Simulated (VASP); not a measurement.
# WF3 (I4/mmm) in VASP: a series of runs

The runs below take WF3 through single point, relaxation of cell and atoms, with PBE.

Program: VASP 6.6.1. These are calculated values, not measurements. Logs are shortened: lines on timing, memory, paths and dates and some standing lists are left out, and cuts for length are marked.

### Step 1. The cell of the first run

It takes space group I4/mmm (No. 139, tetragonal). Conventional cell: a = 3.575 Å, b = 3.575 Å, c = 6.994 Å, α = 90.00°, β = 90.00°, γ = 90.00°. Within 3.3 Å of W (site symmetry 4/mmm) lie 12 F at 2.50 to 2.53 Å. F (site symmetry -4m2) has 4 W at 2.50 Å and 8 F at 2.50 to 2.53 Å within 3.3 Å. Within 3.3 Å of F (site symmetry 4/mmm) lie 8 F at 2.50 Å and 4 W at 2.53 Å.

The cell was generated, and may not be a known phase.

### Step 2. Single point, PBE

The input, INCAR:

```
SYSTEM = WF3
ALGO = Normal
EDIFF = 1E-7
ENCUT = 520
GGA = PE
ISIF = 2
ISMEAR = 0
LASPH = .True.
LCHARG = .True.
LELF = .True.
LREAL = .False.
LVHAR = .True.
LWAVE = .False.
NBANDS = 26
NELM = 80
PREC = Accurate
SIGMA = 0.1
```

The input, KPOINTS:

```
k-points
0
Gamma
  6 6 6
  0 0 0
```

The input, POSCAR:

```
WF3
1.0
   -1.7874874500      1.7874874500      3.4971557100
    1.7874874500     -1.7874874500      3.4971557100
    1.7874874500      1.7874874500     -3.4971557100
W F
1 3
Direct
    0.0000000000      0.0000000000      0.0000000000
    0.7500000000      0.2500000000      0.5000000000
    0.2500000000      0.7500000000      0.5000000000
    0.5000000000      0.5000000000      0.0000000000
```

Potentials or basis: VASP PAW PBE potentials, release 64 (W_sv, F).

Command:

```console
$ cat potpaw_PBE.64/W_sv/POTCAR potpaw_PBE.64/F/POTCAR > POTCAR
$ mpirun -np 1 vasp_std > vasp.out
```

OUTCAR:

```text
SYSTEM = WF3
   EDIFF = 1E-7
   ENCUT = 520
   GGA = PE
   ISIF = 2
   ISMEAR = 0
   LASPH = .True.
   LREAL = .False.
   NELM = 80
   PREC = Accurate

 ion  position               nearest neighbor table
   1  0.000  0.000  0.000-   2 2.50   3 2.50   2 2.50   3 2.50   2 2.50   3 2.50   2 2.50   3 2.50
                             4 2.53   4 2.53   4 2.53   4 2.53
   2  0.750  0.250  0.500-   1 2.50   1 2.50   1 2.50   1 2.50
   3  0.250  0.750  0.500-   1 2.50   1 2.50   1 2.50   1 2.50
   4  0.500  0.500  0.000-   1 2.53   1 2.53   1 2.53   1 2.53

  LATTYP: Found a body centered tetragonal cell.
 ALAT       =     3.5749749000
 C/A-ratio  =     1.9564644831

  Lattice vectors:

 A1 = (  -1.7874874500,   1.7874874500,   3.4971557100)
 A2 = (   1.7874874500,  -1.7874874500,   3.4971557100)
 A3 = (   1.7874874500,   1.7874874500,  -3.4971557100)

Analysis of symmetry for initial positions (statically):
=====================================================================
 Subroutine PRICEL returns:
 Original cell was already a primitive cell.

 Routine SETGRP: Setting up the symmetry group for a
 body centered tetragonal supercell.

 Subroutine GETGRP returns: Found 16 space group operations
 (whereof 16 operations were pure point group operations)
 out of a pool of 16 trial point group operations.

The static configuration has the point symmetry D_4h.

Analysis of symmetry for dynamics (positions and initial velocities):
=====================================================================
 Subroutine PRICEL returns:
 Original cell was already a primitive cell.

 Routine SETGRP: Setting up the symmetry group for a
 body centered tetragonal supercell.

 Subroutine GETGRP returns: Found 16 space group operations
 (whereof 16 operations were pure point group operations)
 out of a pool of 16 trial point group operations.

The dynamic configuration has the point symmetry D_4h.

 Subroutine INISYM returns: Found 16 space group operations
 (whereof 16 operations are pure point group operations),
 and found     1 'primitive' translations

----------------------------------------------------------------------------------------

                                     Primitive cell

  volume of cell :      44.6952

  direct lattice vectors                    reciprocal lattice vectors
    -1.787487450  1.787487450  3.497155710     0.000000000  0.279722244  0.142973331
     1.787487450 -1.787487450  3.497155710     0.279722244  0.000000000  0.142973331
     1.787487450  1.787487450 -3.497155710     0.279722244  0.279722244  0.000000000

  length of vectors
     4.315126977  4.315126977  4.315126977     0.314143131  0.314143131  0.395586991

  position of ions in fractional coordinates (direct lattice)
     0.000000000  0.000000000  0.000000000
     0.750000000  0.250000000  0.500000000
     0.250000000  0.750000000  0.500000000
     0.500000000  0.500000000  0.000000000

  ion indices of the primitive-cell ions
   primitive index   ion index
                 1           1
                 2           2
                 3           3
                 4           4

----------------------------------------------------------------------------------------

 KPOINTS: k-points

Automatic generation of k-mesh.
 Grid dimensions read from file:
 generate k-points for:    6    6    6

 Generating k-lattice:

  Cartesian coordinates                     Fractional coordinates (reciprocal lattice)
     0.000000000  0.046620374  0.023828888     0.166666667  0.000000000  0.000000000
     0.046620374  0.000000000  0.023828888     0.000000000  0.166666667  0.000000000
     0.046620374  0.046620374  0.000000000     0.000000000  0.000000000  0.166666667

  Length of vectors
     0.052357189  0.052357189  0.065931165

  Shift w.r.t. Gamma in fractional coordinates (k-lattice)
     0.000000000  0.000000000  0.000000000

 Subroutine IBZKPT returns following result:
 ===========================================

 Found     30 irreducible k-points:

 Following reciprocal coordinates:
            Coordinates               Weight
  0.000000  0.000000  0.000000      1.000000
  0.166667  0.000000  0.000000      8.000000
  0.333333 -0.000000  0.000000      8.000000
  0.500000  0.000000  0.000000      4.000000
  0.166667  0.166667  0.000000      8.000000
  0.333333  0.166667  0.000000     16.000000
[... 16 lines left out ...]
 -0.333333 -0.333333  0.166667      8.000000
 -0.166667 -0.333333  0.166667      8.000000
 [... further k-points ...]
   k-points           NKPTS =     30   k-points in BZ     NKDIM =     30   number of bands    NBANDS=     26
   number of dos      NEDOS =    301   number of ions     NIONS =      4
   total plane-waves  NPLWV =  32768
   dimension x,y,z NGX =    32 NGY =   32 NGZ =   32
   dimension x,y,z NGXF=    64 NGYF=   64 NGZF=   64
   ions per type =               1   3
   NGX,Y,Z   is equivalent  to a cutoff of  12.33, 12.33, 12.33 a.u.
   NGXF,Y,Z  is equivalent  to a cutoff of  24.66, 24.66, 24.66 a.u.
 SYSTEM =  WF3
   PREC   = accura    normal or accurate (medium, high low for compatibility)
   ISTART =      0    job   : 0-new  1-cont  2-samecut
   ICHARG =      2    charge: 1-file 2-atom 10-const
   ISPIN  =      1    spin polarized calculation?
   LNONCOLLINEAR =      F non collinear calculations
   LSORBIT =      F    spin-orbit coupling
   LASPH  =      T    aspherical Exc in radial PAW
   ENCUT  =  520.0 eV  38.22 Ry    6.18 a.u.   8.02  8.02  8.02*2*pi/ulx,y,z
   NELM   =     80;   NELMIN=  2; NELMDL= -5     # of ELM steps
   EDIFF  = 0.1E-06   stopping-criterion for ELM
   LREAL  =      F    real-space projection
   EDIFFG = 0.1E-05   stopping-criterion for IOM
   NSW    =      0    number of steps for IOM
   IBRION =     -1    ionic relax: 0-MD 1-quasi-New 2-CG
   NFREE  =      0    steps in history (QN), initial steepest desc. (CG)
   ISIF   =      2    stress and relaxation
   ISYM   =      2    0-nonsym 1-usesym 2-fastsym
   POTIM  = 0.5000    time-step for ionic-motion
   TEBEG  =    0.0;   TEEND  =   0.0 temperature during run
   PSTRESS=    0.0 pullay stress
   NELECT =      35.0000    total number of electrons
   NUPDOWN=      -1.0000    fix difference up-down
   EMIN   =  10.00;   EMAX   =-10.00  energy-range for DOS
   EFERMI =   0.00;   METHOD = LEGACY
   ISMEAR =     0;   SIGMA  =   0.10  broadening in eV -4-tet -1-fermi 0-gaus
   EFERMI_NEDOS =   21; number of points for ismear=-14 and -15
   IALGO  =     38    algorithm
   IMIX   =      4    mixing-type and parameters
     AMIX     =   0.40;   BMIX     =  1.00
     AMIX_MAG =   1.60;   BMIX_MAG =  1.00
  volume/ion in A,a.u.               =      11.17        75.40
  Fermi-wavevector in a.u.,A,eV,Ry     =   1.508958  2.851517 30.979849  2.276955
  Thomas-Fermi vector in A             =   2.619344
   LORBIT       =      0    0 simple, 1 ext, 2 COOP (PROOUT), +10 PAW based schemes
   GGA     = PE    functional components
   LHFCALC =     F    Hartree Fock is set to
   AEXX    =    0.0000 exact exchange contribution
   IVDW    =     0    specifies the selected vdW correction
   LEPSILON=     F    determine dielectric tensor
   LRPA    =     F    only Hartree local field effects (RPA)
 non-spin polarized calculation
 Gauss-broadening in eV      SIGMA  =   0.10
  energy-cutoff  :      520.00
  volume of cell :       44.70
 maximum number of plane-waves:      1222
   NGX = 17   NGY = 17   NGZ = 17

 number of electron      35.0000016 magnetization

 Free energy of the ion-electron system (eV)
  ---------------------------------------------------
  ext. energy  EPLUGINS =         0.00000000
  ---------------------------------------------------
  free energy    TOTEN  =       -21.36879328 eV

  energy without entropy =      -21.34486631  energy(sigma->0) =      -21.35682979

 E-fermi :   5.9426     XC(G=0): -11.6224

 val. band max:        5.9351081389   @ k =  -0.3333   0.3333   0.3333
 cond. band min:       5.9701242381   @ k =   0.3333  -0.0000   0.0000
 fundamental gap:      0.0350160992
 Fermi energy:         5.9425971946

 k-point     1 :       0.0000    0.0000    0.0000
  band No.  band energies     occupation
      1     -70.1860      2.00000
      2     -34.3284      2.00000
      3     -34.1659      2.00000
      4     -34.1659      2.00000
      5     -19.3947      2.00000
      6     -17.9319      2.00000
[... 18 lines left out ...]
     25      19.1877      0.00000
     26      20.4687      0.00000

 k-point     2 :       0.1667    0.0000    0.0000
  band No.  band energies     occupation
      1     -70.1857      2.00000
      2     -34.3293      2.00000
      3     -34.1809      2.00000
      4     -34.1650      2.00000
      5     -19.2618      2.00000
      6     -18.0074      2.00000
[... 18 lines left out ...]
     25      19.1150      0.00000
     26      20.7648      0.00000

 k-point     3 :       0.3333   -0.0000    0.0000
  band No.  band energies     occupation
      1     -70.1850      2.00000
      2     -34.3314      2.00000
      3     -34.2104      2.00000
      4     -34.1632      2.00000
      5     -18.9295      2.00000
      6     -18.2147      2.00000
[... 18 lines left out ...]
     25      18.9793      0.00000
     26      21.0549      0.00000

 k-point     4 :       0.5000    0.0000    0.0000
  band No.  band energies     occupation
      1     -70.1847      2.00000
      2     -34.3325      2.00000
      3     -34.2250      2.00000
      4     -34.1623      2.00000
      5     -18.5765      2.00000
      6     -18.5013      2.00000
[... 18 lines left out ...]
     25      18.9149      0.00000
     26      20.6839      0.00000
[... 496 lines left out ...]
      1     -70.1850      2.00000
      2     -34.3370      2.00000
      3     -34.2110      2.00000
      4     -34.1639      2.00000
      5     -18.7630      2.00000
      6     -18.2604      2.00000
[... 18 lines left out ...]
     25      19.3008      0.00000
     26      20.6809      0.00000

 k-point    23 :      -0.3333   -0.3333    0.1667
  band No.  band energies     occupation
      1     -70.1853      2.00000
      2     -34.3403      2.00000
      3     -34.1810      2.00000
      4     -34.1805      2.00000
      5     -18.8954      2.00000
      6     -18.0883      2.00000
[... 18 lines left out ...]
     25      18.0950      0.00000
     26      21.2054      0.00000

 k-point    24 :      -0.1667   -0.3333    0.1667
  band No.  band energies     occupation
      1     -70.1856      2.00000
      2     -34.3379      2.00000
      3     -34.1818      2.00000
      4     -34.1660      2.00000
      5     -19.0842      2.00000
      6     -18.0296      2.00000
[... 18 lines left out ...]
     25      19.5550      0.00000
     26      20.9897      0.00000

 [... further k-points ...]

------------------------ aborting loop because EDIFF is reached ----------------------------------------

  FORCE on cell =-STRESS in cart. coord.  units (eV):
  Direction    XX          YY          ZZ          XY          YZ          ZX
  --------------------------------------------------------------------------------------
  -------------------------------------------------------------------------------------
  Total       -5.0750426     -5.0750426     -4.7970082      0.0000000      0.0000000     -0.0000000
  in kB     -181.9237130   -181.9237130   -171.9570855      0.0000000      0.0000000     -0.0000000
  external PRESSURE =    -178.6015039 kB  Pullay stress =       0.0000000 kB

 VOLUME and BASIS-vectors are now :
 -----------------------------------------------------------------------------
  energy-cutoff  :      520.00
  volume of cell :       44.70
      direct lattice vectors                 reciprocal lattice vectors
    -1.787487450  1.787487450  3.497155710     0.000000000  0.279722244  0.142973331
     1.787487450 -1.787487450  3.497155710     0.279722244  0.000000000  0.142973331
     1.787487450  1.787487450 -3.497155710     0.279722244  0.279722244  0.000000000

 POSITION                                       TOTAL-FORCE (eV/Angst)
 -----------------------------------------------------------------------------------
      0.00000      0.00000      0.00000         0.000000     -0.000000     -0.000000
      0.00000      1.78749      1.74858        -0.000000     -0.000000     -0.000000
      1.78749      0.00000      1.74858        -0.000000      0.000000      0.000000
      0.00000      0.00000      3.49716         0.000000     -0.000000     -0.000000
 -----------------------------------------------------------------------------------
    total drift:                               -0.000000     -0.000000     -0.000000

  FREE ENERGIE OF THE ION-ELECTRON SYSTEM (eV)
  ---------------------------------------------------
  free  energy   TOTEN  =       -21.3687932790 eV

  energy  without entropy=      -21.3448663053  energy(sigma->0) =      -21.35682979
```

Run time: 14 s. Hardware: 1 thread of Intel Xeon 6975P-C (Granite Rapids), shared host; peak memory 0.18 GiB.

Results:

- Free energy: -21.3688 eV
- Pressure: -17.9 GPa
- Band gap on the k mesh: zero (an odd number of electrons rules out a gap without spin polarisation)

Stress tensor (GPa, compression positive):
```
-18.19   0.00   0.00
  0.00 -18.19   0.00
  0.00   0.00 -17.20
```

Levels at points of the mesh, in eV from the Fermi level:
| k point | band 16 | band 17 | band 18 | band 19 | band 20 | band 21 |
| --- | --- | --- | --- | --- | --- | --- |
| (0.00, 0.00, 0.00) | -3.87 | -1.42 | -0.33 | 0.13 | 0.33 | 1.04 |
| (0.50, 0.00, 0.00) | -3.94 | -0.25 | 0.33 | 0.59 | 0.93 | 1.32 |
| (0.50, 0.50, 0.00) | -4.05 | -0.47 | -0.46 | 0.28 | 0.79 | 1.10 |
| (0.50, 0.50, 0.50) | -4.79 | -1.89 | -1.10 | -0.21 | 0.06 | 0.06 |

Caveat: the cell stands under tension; spin-orbit coupling is left out, which moves the levels of the heavy elements; an odd number of electrons without spin polarisation forces a metal; a magnetic or distorted state may lie lower.

[end of part 1 of 2]

The gap in the log of VASP goes by the Fermi energy; the results here count the filled bands.